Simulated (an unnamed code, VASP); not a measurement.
**One calculation of Si, two programs**

The input INCAR:

```
PREC = Accurate ; ENCUT = 520
EDIFF = 1E-7 ; ISMEAR = 0
SIGMA = 0.1 ; LREAL = F
LASPH = T ; NELM = 100
ALGO = Normal ; ISIF = 2
LWAVE = F ; LCHARG = F
LDIPOL = T ; IDIPOL = 3
DIPOL = 0.5 0.5 0.500 ; NBANDS = 11
```

KPOINTS

```
regular mesh
0
Gamma
  15 15 1
```

POSCAR

```
Si
1.0
    3.9540000000      0.0000000000      0.0000000000
   -1.9770000000      3.4242644466      0.0000000000
    0.0000000000      0.0000000000     28.0000000000
Si
2
Direct
    0.3333333333      0.6666666667      0.5076607143
    0.6666666667      0.3333333333      0.4923392857
```

Input for the unnamed code:

```yaml
crystal:
  lattice:
    - [3.954, 0.0, 0.0]
    - [-1.977, 3.4242644466, 0.0]
    - [0.0, 0.0, 28.0]
  atoms:
    - { symbol: Si, position: [0.3333333333, 0.6666666667, 0.5076607143] }
    - { symbol: Si, position: [0.6666666667, 0.3333333333, 0.4923392857] }
  periodic: [true, true, false]
basis:
  ecutwfc: 420
kpoints:
  mp_grid: { grid: [15, 15, 1] }
hamiltonian:
  xc: lda
  pseudopotentials: { kind: paw, paw: { folder: soft_1 } }
scf:
  occupations: { method: gaussian, width: 0.1 }
output:
  forces: true
  stress: true
  eigenvalues: true
```

Alike in both runs: task single point; functional LDA; k mesh 15 × 15 × 1; occupations gaussian, width 0.1 eV; no spin polarisation.

|  | VASP | unnamed code |
| --- | --- | --- |
| version | VASP 6.6.1 | unnamed code |
| potentials or method | VASP PAW LDA potentials, release 64 (Si), cutoff 520 eV | scalar-relativistic, plane waves, PAW |
| valence electrons in the cell | 8 | 8 |

```tsv
	VASP	unnamed code	unnamed code less VASP
gap on the k mesh at the Fermi level (eV)	none	none	-
rms of the force components (eV/Å)	0.094	0.094	-0.0003
```

LDA's correlation is that of Perdew and Zunger in VASP and of Perdew and Wang (1992) in the unnamed code. Atom by atom the forces differ by 0.000 eV/Å (rms over components). A gap of «none» marks a metal or a gap that the smearing closes.

Time and hardware:

|  | unnamed code | VASP |
| --- | --- | --- |
| wall time | 5.6 s | not given |
| run on | 1 thread | 1 core |
| processor | Arm Neoverse V1 | Intel Xeon 6975P-C |
| launch command | `dft run input.yaml --threads 1 --pin off --max-ram 3072MiB --backend cpu --events-out ev --progress --plain --runs-dir out` | `mpirun -np 1 vasp_std > vasp.out` |

Each time is that of a single run on a shared host, so it is rough. A run may also have computed things that aren't shown. The unnamed code was a development build. These times show the scale of the cost.
